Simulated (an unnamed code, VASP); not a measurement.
**AlGa3N4 in VASP and in the unnamed code**

The input INCAR:

```
PREC = Accurate
ENCUT = 1330
EDIFF = 1E-6
ISMEAR = 0
SIGMA = 0.05
LREAL = False
LASPH = True
NELM = 120
ALGO = Normal
ISIF = 2
LWAVE = False
LCHARG = False
GGA = CA
NBANDS = 41
GGA_COMPAT = False
```

Contents of KPOINTS:

```
Automatic mesh
0
Gamma
  6 6 6
```

POSCAR

```
AlGa3N4
1.0
    4.4360538796      0.2061379052      0.2061379052
    0.2061379052      4.4360538796      0.2061379052
    0.2061379052      0.2061379052      4.4360538796
Al Ga N
1 3 4
Direct
    0.0000000000      0.0000000000      0.0000000000
    0.5000000000      0.5000000000      0.0000000000
    0.5000000000      0.0000000000      0.5000000000
    0.0000000000      0.5000000000      0.5000000000
    0.7548078379      0.7548078379      0.2451921621
    0.7548078379      0.2451921621      0.7548078379
    0.2451921621      0.7548078379      0.7548078379
    0.2451921621      0.2451921621      0.2451921621
```

Input for the unnamed code:

```yaml
crystal:
  lattice:
    - [4.4360538796, 0.2061379052, 0.2061379052]
    - [0.2061379052, 4.4360538796, 0.2061379052]
    - [0.2061379052, 0.2061379052, 4.4360538796]
  atoms:
    - { symbol: Al, position: [0.0, 0.0, 0.0] }
    - { symbol: Ga, position: [0.5, 0.5, 0.0] }
    - { symbol: Ga, position: [0.5, 0.0, 0.5] }
    - { symbol: Ga, position: [0.0, 0.5, 0.5] }
    - { symbol: "N", position: [0.7548078379, 0.7548078379, 0.2451921621] }
    - { symbol: "N", position: [0.7548078379, 0.2451921621, 0.7548078379] }
    - { symbol: "N", position: [0.2451921621, 0.7548078379, 0.7548078379] }
    - { symbol: "N", position: [0.2451921621, 0.2451921621, 0.2451921621] }
basis:
  ecutwfc: 520.0
kpoints:
  mp_grid: { grid: [6, 6, 6] }
hamiltonian:
  xc: lda
  pseudopotentials: { kind: paw, paw: { folder: soft_1 } }
scf:
  occupations: { method: gaussian, width: 0.05 }
output:
  forces: true
  stress: true
  eigenvalues: true
```

Alike in both runs: task single point; functional LDA; k mesh 6 × 6 × 6; occupations gaussian, width 0.05 eV; no spin polarisation.

|  | VASP | unnamed code |
| --- | --- | --- |
| version | VASP 6.6.1 | unnamed code |
| potentials or method | VASP PAW LDA potentials, release 64 (Al, Ga_d, N_h) | scalar-relativistic, plane waves, PAW |
| plane-wave cutoff (eV) | 1330 | 520 |
| valence electrons in the cell | 62 | 62 |

```csv
,VASP,unnamed code,unnamed code less VASP
gap on the k mesh at the Fermi level (eV),1.72,1.72,0.000
least direct gap on the mesh (eV),1.72,1.72,0.000
pressure (GPa),6.0,5.0,-0.99
"traceless stress, the component that is largest in VASP (GPa)",-17.38,-17.14,+0.240
rms of the force components (eV/Å),0.457,0.428,-0.0296
```

The unnamed code warns that its potentials were made for another functional, while VASP's fit it. LDA's correlation is that of Perdew and Zunger in VASP and of Perdew and Wang (1992) in the unnamed code. Atom by atom the forces differ by 0.031 eV/Å (rms over components).

Cost of the runs:

- unnamed code: 7.2 s of wall time on 2 threads of an Arm Neoverse V2, started by `dft run input.yaml --threads 2 --pin off --max-ram 4096MiB --backend cpu --events-out ev --progress --plain --runs-dir out`.

Each time is that of a single run on a host shared with other jobs, which can slow it. A run may also have computed things that aren't shown. The unnamed code was a development build. These times show the scale of the cost.
